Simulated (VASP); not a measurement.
A run of VASP 6.6.1 is set up as follows.

Contents of INCAR:

```
SYSTEM = Mo60S119
  PREC = Accurate
  ENCUT = 400
  EDIFF = 1E-6
  ISMEAR = -1
  SIGMA = 0.01
  LREAL = Auto
  LASPH = .TRUE.
  NELM = 120
  ALGO = Normal
  ISIF = 2
  LWAVE = .FALSE.
  LCHARG = .FALSE.
  GGA = PE
  NELECT = 1552.0
  NBANDS = 872
  GGA_COMPAT = .FALSE.
  LUSENCCL = .FALSE.
```

File KPOINTS:

```
regular mesh
0
G
  1 1 1
  0 0 0
```

POSCAR

```
Mo60S119
1.0
   15.6116446600      0.0000001422      0.0000000000
   -0.0000001477     16.2240970400      0.0000000000
    0.0000000000      0.0000000000     12.0827026900
Mo S
60 119
Direct
    0.0003016561      0.2224005136      0.2517810307
    0.1004745747      0.0558444702      0.2515626229
    0.0000463044      0.1112407992      0.7502587853
    0.1000869091      0.2779168336      0.7498338042
    0.0004959262      0.5552410931      0.2505729888
    0.1011835226      0.3889286399      0.2509379502
[... 171 lines left out ...]
    0.7998234604      0.7776984142      0.1208996480
    0.9000373137      0.9444809897      0.1214445666
```

Potentials or basis: VASP PAW PBE potentials, release 64 (Mo_sv, S).

The run is started by

```sh
$ cat potpaw_PBE.64/Mo_sv/POTCAR potpaw_PBE.64/S/POTCAR > POTCAR
$ mpirun -np 1 vasp_gam > vasp.out
```

(1) Estimate the largest force.

## Answers

(1) 0.028 eV/Å.

Caveat: the k points lie up to 0.52 Å⁻¹ apart; the cell carries a net charge on a neutralising background, which shifts energy and pressure.

The PBE single point behind this (179 atoms in its input) needed 8.2 min on one NVIDIA H100 GPU, with one MPI rank of AMD EPYC 7R13 (Zen 3). The host and GPU were shared with other jobs.
